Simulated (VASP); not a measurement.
# Si (Im-3m) in VASP: further runs

The runs below take Si through single point, relaxation of cell and atoms, with PBE.

All numbers are computed with VASP 6.6.1; they aren't measurements. Logs are shortened: lines on timing, memory, paths and dates and some standing lists are left out, and cuts for length are marked.

## Step 1: The cell of the first run

The structure is cubic, space group Im-3m (No. 229). The conventional cell has a = 2.457 Å, b = 2.457 Å, c = 2.457 Å, α = 90.00°, β = 90.00°, γ = 90.00°. Si (site symmetry m-3m) has 14 Si at 2.13 to 2.46 Å within 2.8 Å.

## Step 2: Single point, PBE

Input file INCAR:

```
SYSTEM = Si
PREC     = Accurate       ! precision mode
ENCUT    = 520            ! plane-wave cutoff, eV
EDIFF    = 1E-7           ! SCF threshold, eV
ISMEAR   = -1             ! smearing method
SIGMA    = 0.05           ! smearing width, eV
LREAL    = .False.        ! projectors in reciprocal space
LASPH    = .True.         ! aspherical terms in the spheres
NELM     = 60             ! most SCF steps
ALGO     = Normal         ! electronic algorithm
ISIF     = 2              ! what is computed and relaxed
LWAVE    = .False.        ! write WAVECAR
LCHARG   = .True.         ! write CHGCAR
GGA      = PE             ! functional
LELF     = .True.         ! ELF
LVHAR    = .True.       
NBANDS   = 8              ! bands
```

Input file KPOINTS:

```
Automatic mesh
0
Gamma
  21 21 21
  0 0 0
```

Input file POSCAR:

```
Si
1.0
   -1.2287422159      1.2287422159      1.2287422159
    1.2287422159     -1.2287422159      1.2287422159
    1.2287422159      1.2287422159     -1.2287422159
Si
1
Direct
    0.0000000000      0.0000000000      0.0000000000
```

Potentials or basis: VASP PAW PBE potentials, release 64 (Si).

On the command line:

```bash
$ cat potpaw_PBE.64/Si/POTCAR > POTCAR
$ mpirun -np 1 vasp_std > vasp.out
```

OUTCAR:

```text
SYSTEM = Si
   PREC = Accurate
   ENCUT = 520
   EDIFF = 1E-7
   ISMEAR = -1
   LREAL = .False.
   LASPH = .True.
   NELM = 60
   ISIF = 2
   GGA = PE

 ion  position               nearest neighbor table
   1  0.000  0.000  0.000-

  LATTYP: Found a body centered cubic cell.
 ALAT       =     2.4574844318

  Lattice vectors:

 A1 = (  -1.2287422159,   1.2287422159,   1.2287422159)
 A2 = (   1.2287422159,  -1.2287422159,   1.2287422159)
 A3 = (   1.2287422159,   1.2287422159,  -1.2287422159)

Analysis of symmetry for initial positions (statically):
=====================================================================
 Subroutine PRICEL returns:
 Original cell was already a primitive cell.

 Routine SETGRP: Setting up the symmetry group for a
 body centered cubic supercell.

 Subroutine GETGRP returns: Found 48 space group operations
 (whereof 48 operations were pure point group operations)
 out of a pool of 48 trial point group operations.

The static configuration has the point symmetry O_h .

Analysis of symmetry for dynamics (positions and initial velocities):
=====================================================================
 Subroutine PRICEL returns:
 Original cell was already a primitive cell.

 Routine SETGRP: Setting up the symmetry group for a
 body centered cubic supercell.

 Subroutine GETGRP returns: Found 48 space group operations
 (whereof 48 operations were pure point group operations)
 out of a pool of 48 trial point group operations.

The dynamic configuration has the point symmetry O_h .

 Subroutine INISYM returns: Found 48 space group operations
 (whereof 48 operations are pure point group operations),
 and found     1 'primitive' translations

----------------------------------------------------------------------------------------

                                     Primitive cell

  volume of cell :       7.4207

  direct lattice vectors                    reciprocal lattice vectors
    -1.228742216  1.228742216  1.228742216     0.000000000  0.406920177  0.406920177
     1.228742216 -1.228742216  1.228742216     0.406920177  0.000000000  0.406920177
     1.228742216  1.228742216 -1.228742216     0.406920177  0.406920177  0.000000000

  length of vectors
     2.128243947  2.128243947  2.128243947     0.575472033  0.575472033  0.575472033

  position of ions in fractional coordinates (direct lattice)
     0.000000000  0.000000000  0.000000000

  ion indices of the primitive-cell ions
[... 69 lines left out ...]
   LNONCOLLINEAR =      F non collinear calculations
   LSORBIT =      F    spin-orbit coupling
   LASPH  =      T    aspherical Exc in radial PAW
   ENCUT  =  520.0 eV  38.22 Ry    6.18 a.u.   3.96  3.96  3.96*2*pi/ulx,y,z
   NELM   =     60;   NELMIN=  2; NELMDL= -5     # of ELM steps
   EDIFF  = 0.1E-06   stopping-criterion for ELM
   LREAL  =      F    real-space projection
   EDIFFG = 0.1E-05   stopping-criterion for IOM
   NSW    =      0    number of steps for IOM
   IBRION =     -1    ionic relax: 0-MD 1-quasi-New 2-CG
   NFREE  =      0    steps in history (QN), initial steepest desc. (CG)
   ISIF   =      2    stress and relaxation
   ISYM   =      2    0-nonsym 1-usesym 2-fastsym
   POTIM  = 0.5000    time-step for ionic-motion
   TEBEG  =    0.0;   TEEND  =   0.0 temperature during run
   PSTRESS=    0.0 pullay stress
   NELECT =       4.0000    total number of electrons
   NUPDOWN=      -1.0000    fix difference up-down
   EMIN   =  10.00;   EMAX   =-10.00  energy-range for DOS
   EFERMI =   0.00;   METHOD = LEGACY
   ISMEAR =    -1;   SIGMA  =   0.05  broadening in eV -4-tet -1-fermi 0-gaus
   EFERMI_NEDOS =   21; number of points for ismear=-14 and -15
   IALGO  =     38    algorithm
   IMIX   =      4    mixing-type and parameters
     AMIX     =   0.40;   BMIX     =  1.00
     AMIX_MAG =   1.60;   BMIX_MAG =  1.00
  volume/ion in A,a.u.               =       7.42        50.08
  Fermi-wavevector in a.u.,A,eV,Ry     =   1.332337  2.517752 24.151995  1.775122
  Thomas-Fermi vector in A             =   2.461279
   LORBIT       =      0    0 simple, 1 ext, 2 COOP (PROOUT), +10 PAW based schemes
   GGA     = PE    functional components
   LHFCALC =     F    Hartree Fock is set to
   AEXX    =    0.0000 exact exchange contribution
   IVDW    =     0    specifies the selected vdW correction
   LEPSILON=     F    determine dielectric tensor
   LRPA    =     F    only Hartree local field effects (RPA)
 non-spin polarized calculation
  energy-cutoff  :      520.00
  volume of cell :        7.42
 maximum number of plane-waves:       212
   NGX =  7   NGY =  7   NGZ =  7

 number of electron       3.9999999 magnetization

 Free energy of the ion-electron system (eV)
  ---------------------------------------------------
  ext. energy  EPLUGINS =         0.00000000
  ---------------------------------------------------
  free energy    TOTEN  =        -1.63268611 eV

  energy without entropy =       -1.63008986  energy(sigma->0) =       -1.63138799

 E-fermi :  21.4797     XC(G=0): -14.1265

 val. band max:       21.4072490003   @ k =  -0.2381   0.3810   0.0952
 cond. band min:      21.4854534154   @ k =  -0.2857   0.3333   0.0952
 fundamental gap:      0.0782044152
 Fermi energy:        21.4796677283

 k-point     1 :       0.0000    0.0000    0.0000
  band No.  band energies     occupation
      1      -0.4079      2.00000
      2      37.5839      0.00000
      3      37.5839      0.00000
      4      37.5839      0.00000
      5      43.0922      0.00000
      6      43.0922      0.00000
      7      45.3788      0.00000
      8      45.3788      0.00000
[... 243 lines left out ...]
 k-point    24 :       0.1905    0.0952    0.0000
  band No.  band energies     occupation
      1       2.5794      2.00000
      2      25.3812      0.00000
      3      29.4036      0.00000
      4      34.0824      0.00000
      5      38.4411      0.00000
      6      41.5741      0.00000
      7      45.5037      0.00000
      8      49.0880      0.00000

 [... further k-points ...]
[... 5 lines left out ...]
  --------------------------------------------------------------------------------------
  -------------------------------------------------------------------------------------
  Total       11.9891442     11.9891442     11.9891442      0.0000000      0.0000000     -0.0000000
  in kB     2588.5492621   2588.5492621   2588.5492621      0.0000000      0.0000000     -0.0000000
  external PRESSURE =    2588.5492621 kB  Pullay stress =       0.0000000 kB

 VOLUME and BASIS-vectors are now :
 -----------------------------------------------------------------------------
  energy-cutoff  :      520.00
  volume of cell :        7.42
      direct lattice vectors                 reciprocal lattice vectors
    -1.228742216  1.228742216  1.228742216     0.000000000  0.406920177  0.406920177
     1.228742216 -1.228742216  1.228742216     0.406920177  0.000000000  0.406920177
     1.228742216  1.228742216 -1.228742216     0.406920177  0.406920177  0.000000000

 POSITION                                       TOTAL-FORCE (eV/Angst)
 -----------------------------------------------------------------------------------
      0.00000      0.00000      0.00000        -0.000000      0.000000     -0.000000
 -----------------------------------------------------------------------------------
    total drift:                               -0.000000      0.000000      0.000000

  FREE ENERGIE OF THE ION-ELECTRON SYSTEM (eV)
  ---------------------------------------------------
  free  energy   TOTEN  =        -1.6326861132 eV

  energy  without entropy=       -1.6300898609  energy(sigma->0) =       -1.63138799
```

stdout:

```text
POSCAR found type information on POSCAR Si
 POSCAR found :  1 types and       1 ions
 scaLAPACK will be used
 LDA part: xc-table for (Slater+PW92), standard interpolation
 POSCAR, INCAR and KPOINTS ok, starting setup
 FFT: planning ... GRIDC
 FFT: planning ... GRID_SOFT
 FFT: planning ... GRID
 WAVECAR not read
 entering main loop
```

It took 26 s on 1 thread of AMD EPYC 7R13, shared host; peak memory 0.09 GiB.

Results:

```yaml
Free_energy: -1.6327 eV
Pressure: 258.9 GPa
Band_gap_on_the_k_mesh: zero (band 2 reaches 37.58 eV, above the bottom of band 3 at 15.88 eV)
```

Levels at points of the mesh, in eV from the Fermi level:
| k point | band 1 | band 2 | band 3 | band 4 | band 5 | band 6 |
| --- | --- | --- | --- | --- | --- | --- |
| (0.00, 0.00, 0.00) | -21.89 | 16.10 | 16.10 | 16.10 | 21.61 | 21.61 |

## Step 3: Single point, PBE

Input file INCAR:

```
  PREC = Accurate
  ENCUT = 520
  EDIFF = 1E-6
  ISMEAR = -1
  SIGMA = 0.05
  LREAL = F
  LASPH = T
  NELM = 60
  ALGO = Normal
  ISIF = 2
  LWAVE = F
  LCHARG = F
  GGA = PE
  NBANDS = 8
```

Input file KPOINTS:

```
Automatic mesh
0
Gamma
  21 21 21
```

POSCAR is that of step 2.

Potentials or basis: VASP PAW PBE potentials, release 64 (Si).

On the command line:

```bash
$ cat potpaw_PBE.64/Si/POTCAR > POTCAR
$ mpirun -np 1 vasp_std > vasp.out
```

OUTCAR:

```text
PREC = Accurate
   ENCUT = 520
   EDIFF = 1E-6
   ISMEAR = -1
   LREAL = F
   LASPH = T
   NELM = 60
   ISIF = 2
   GGA = PE

 ion  position               nearest neighbor table
   1  0.000  0.000  0.000-

  LATTYP: Found a body centered cubic cell.
 ALAT       =     2.4574844318

  Lattice vectors:

 A1 = (  -1.2287422159,   1.2287422159,   1.2287422159)
 A2 = (   1.2287422159,  -1.2287422159,   1.2287422159)
 A3 = (   1.2287422159,   1.2287422159,  -1.2287422159)

Analysis of symmetry for initial positions (statically):
=====================================================================
 Subroutine PRICEL returns:
 Original cell was already a primitive cell.

 Routine SETGRP: Setting up the symmetry group for a
 body centered cubic supercell.

 Subroutine GETGRP returns: Found 48 space group operations
 (whereof 48 operations were pure point group operations)
 out of a pool of 48 trial point group operations.

The static configuration has the point symmetry O_h .

Analysis of symmetry for dynamics (positions and initial velocities):
=====================================================================
 Subroutine PRICEL returns:
 Original cell was already a primitive cell.

 Routine SETGRP: Setting up the symmetry group for a
 body centered cubic supercell.

 Subroutine GETGRP returns: Found 48 space group operations
 (whereof 48 operations were pure point group operations)
 out of a pool of 48 trial point group operations.

The dynamic configuration has the point symmetry O_h .

 Subroutine INISYM returns: Found 48 space group operations
 (whereof 48 operations are pure point group operations),
 and found     1 'primitive' translations

----------------------------------------------------------------------------------------

                                     Primitive cell

  volume of cell :       7.4207

[... 101 lines left out ...]
   ISMEAR =    -1;   SIGMA  =   0.05  broadening in eV -4-tet -1-fermi 0-gaus
   EFERMI_NEDOS =   21; number of points for ismear=-14 and -15
   IALGO  =     38    algorithm
   IMIX   =      4    mixing-type and parameters
     AMIX     =   0.40;   BMIX     =  1.00
     AMIX_MAG =   1.60;   BMIX_MAG =  1.00
  volume/ion in A,a.u.               =       7.42        50.08
  Fermi-wavevector in a.u.,A,eV,Ry     =   1.332337  2.517752 24.151995  1.775122
  Thomas-Fermi vector in A             =   2.461279
   LORBIT       =      0    0 simple, 1 ext, 2 COOP (PROOUT), +10 PAW based schemes
   GGA     = PE    functional components
   LHFCALC =     F    Hartree Fock is set to
   AEXX    =    0.0000 exact exchange contribution
   IVDW    =     0    specifies the selected vdW correction
   LEPSILON=     F    determine dielectric tensor
   LRPA    =     F    only Hartree local field effects (RPA)
 non-spin polarized calculation
  energy-cutoff  :      520.00
  volume of cell :        7.42
 maximum number of plane-waves:       212
   NGX =  7   NGY =  7   NGZ =  7

 number of electron       3.9999999 magnetization

 Free energy of the ion-electron system (eV)
  ---------------------------------------------------
  ext. energy  EPLUGINS =         0.00000000
  ---------------------------------------------------
  free energy    TOTEN  =        -1.63268611 eV

  energy without entropy =       -1.63008986  energy(sigma->0) =       -1.63138799

 E-fermi :  21.4797     XC(G=0): -14.1265

 val. band max:       21.4072490003   @ k =  -0.2381   0.3810   0.0952
 cond. band min:      21.4854534154   @ k =  -0.2857   0.3333   0.0952
 fundamental gap:      0.0782044152
 Fermi energy:        21.4796677283

 k-point     1 :       0.0000    0.0000    0.0000
  band No.  band energies     occupation
      1      -0.4079      2.00000
      2      37.5839      0.00000
      3      37.5839      0.00000
      4      37.5839      0.00000
      5      43.0922      0.00000
      6      43.0922      0.00000
      7      45.3788      0.00000
      8      45.3788      0.00000
[... 243 lines left out ...]
 k-point    24 :       0.1905    0.0952    0.0000
  band No.  band energies     occupation
      1       2.5794      2.00000
      2      25.3812      0.00000
      3      29.4036      0.00000
      4      34.0824      0.00000
      5      38.4411      0.00000
      6      41.5741      0.00000
      7      45.5037      0.00000
      8      49.0880      0.00000

 [... further k-points ...]
[... 5 lines left out ...]
  --------------------------------------------------------------------------------------
  -------------------------------------------------------------------------------------
  Total       11.9891439     11.9891439     11.9891439      0.0000000      0.0000000      0.0000000
  in kB     2588.5492051   2588.5492051   2588.5492051      0.0000000      0.0000000      0.0000000
  external PRESSURE =    2588.5492051 kB  Pullay stress =       0.0000000 kB

 VOLUME and BASIS-vectors are now :
 -----------------------------------------------------------------------------
  energy-cutoff  :      520.00
  volume of cell :        7.42
      direct lattice vectors                 reciprocal lattice vectors
    -1.228742216  1.228742216  1.228742216     0.000000000  0.406920177  0.406920177
     1.228742216 -1.228742216  1.228742216     0.406920177  0.000000000  0.406920177
     1.228742216  1.228742216 -1.228742216     0.406920177  0.406920177  0.000000000

 POSITION                                       TOTAL-FORCE (eV/Angst)
 -----------------------------------------------------------------------------------
      0.00000      0.00000      0.00000        -0.000000     -0.000000      0.000000
 -----------------------------------------------------------------------------------
    total drift:                               -0.000000     -0.000000      0.000000

  FREE ENERGIE OF THE ION-ELECTRON SYSTEM (eV)
  ---------------------------------------------------
  free  energy   TOTEN  =        -1.6326861132 eV

  energy  without entropy=       -1.6300898609  energy(sigma->0) =       -1.63138799
```

OSZICAR:

```text
N       E                     dE             d eps       ncg     rms          rms(c)
DAV:   1     0.353104614249E+00    0.35310E+00   -0.21974E+03  5808   0.405E+02
DAV:   2    -0.173664631717E+01   -0.20898E+01   -0.19956E+01  6792   0.320E+01
DAV:   3    -0.174186488073E+01   -0.52186E-02   -0.52166E-02  5088   0.157E+00
DAV:   4    -0.174186625316E+01   -0.13724E-05   -0.13707E-05  7328   0.264E-02
DAV:   5    -0.174186625398E+01   -0.81832E-09   -0.65704E-10  5136   0.111E-04    0.937E+00
DAV:   6    -0.167335678935E+01    0.68509E-01   -0.33607E-03  4696   0.363E-01    0.529E+00
DAV:   7    -0.163290897404E+01    0.40448E-01   -0.82449E-03  5176   0.567E-01    0.343E-01
DAV:   8    -0.163269090031E+01    0.21807E-03   -0.54883E-05  6448   0.526E-02    0.754E-02
DAV:   9    -0.163268611614E+01    0.47842E-05   -0.22614E-06  5456   0.966E-03    0.193E-03
DAV:  10    -0.163268611316E+01    0.29888E-08   -0.80439E-09  3456   0.742E-04
   1 F= -.16326861E+01 E0= -.16313880E+01  d E =-.259625E-02
```

Wall time 25 s (1 thread of AMD EPYC 7R13, shared host); peak memory 0.09 GiB.

Results:

```
Free energy            : -1.6327 eV
Pressure               : 258.9 GPa
Band gap on the k mesh : zero (band 2 reaches 37.58 eV, above the bottom of band 3 at 15.88 eV)
```

Levels at points of the mesh, in eV from the Fermi level:
```csv
k point,band 1,band 2,band 3,band 4,band 5,band 6
"(0.00, 0.00, 0.00)",-21.89,16.10,16.10,16.10,21.61,21.61
```

[end of part 1 of 2]
